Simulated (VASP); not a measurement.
Runs of VASP 6.6.1 on ZrO2. The structure is that of space group Fm-3m (No. 225), or close to it. The cells are those of the table. 

```csv
level,cell,k mesh,cutoff (eV),smearing,gap on the mesh (eV),pressure (GPa)
PBE,"a = 3.558, b = 3.558, c = 3.455 Å, angles 61.0, 61.0, 58.1°, 3 atoms",8 × 8 × 8,600,fermi-dirac 0.02 eV,2.89,22.9
PBE,"a = 3.599 Å, angles 60.0°, 3 atoms",8 × 8 × 8,600,fermi-dirac 0.02 eV,3.36,3.9
r2SCAN,"a = 3.599 Å, angles 60.0°, 3 atoms",8 × 8 × 8,660,gaussian 0.01 eV,(b),0.0
PBE,"a = 3.558, b = 3.558, c = 3.455 Å, angles 61.0, 61.0, 58.1°, 3 atoms",6 × 6 × 6,600,gaussian 0.01 eV,2.89,22.9
PBE,"a = 3.567, b = 3.567, c = 3.491 Å, angles 60.7, 60.7, 58.6°, 3 atoms",6 × 6 × 6,600,gaussian 0.01 eV,3.04,(a)
```

Alike in all rows: task single point; potentials or basis VASP PAW PBE potentials, release 64 (Zr_sv, O); no spin polarisation.

Q: Fill in the values left out.

A: (a) 17.6; (b) 3.87.

Caveats: the cell stands under pressure (at least some runs); the PAW data sets were made with another functional, which shifts forces and pressure a little (at least some runs).

A k mesh can miss the band edges, and the runs leave out spin-orbit coupling on Zr.

Wall time of the runs with 3 atoms in the input: PBE single point (4 runs), 14 to 26 s each; r2SCAN single point, 62 s. They ran on one MPI rank of AMD EPYC 9R45 (Zen 5). Launch command: `mpirun -np 1 vasp_std > vasp.out`. The times give a sense of scale, and aren't a controlled comparison. The hosts were shared, so the times are rough.
